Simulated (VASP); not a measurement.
Here is a VASP 6.6.1 calculation.

The input INCAR:

```
SYSTEM = Rh
  PREC = Accurate
  ENCUT = 500
  EDIFF = 1E-6
  ISMEAR = 0
  SIGMA = 0.3
  LREAL = .FALSE.
  LASPH = .TRUE.
  NELM = 120
  ALGO = Normal
  ISIF = 2
  LWAVE = .FALSE.
  LCHARG = .FALSE.
  GGA = PE
  NBANDS = 14
  GGA_COMPAT = .FALSE.
```

The input KPOINTS:

```
Automatic mesh
0
G
  18 18 18
  0 0 0
```

File POSCAR:

```
Rh
1.0
    0.0000000000      1.9722591691      1.9722591691
    1.9722591691      0.0000000000      1.9722591691
    1.9722591691      1.9722591691      0.0000000000
Rh
1
Direct
    0.0000000000      0.0000000000      0.0000000000
```

Potentials or basis: VASP PAW PBE potentials, release 64 (Rh_pv).

Run with:

```console
$ cat potpaw_PBE.64/Rh_pv/POTCAR > POTCAR
$ mpirun -np 1 vasp_std > vasp.out
```

Problem. Predict the band gap on the k mesh.

Solution. Zero (an odd number of electrons rules out a gap without spin polarisation).

Problem. Predict the pressure.

Solution. -17.3 GPa.

Caveat: the cell stands under tension; so wide a smearing shifts energies and pressures.

The PBE single point behind this took 23 s (wall time) on one MPI rank of Intel Xeon (Emerald Rapids). The host was shared with other jobs, which can slow a run.
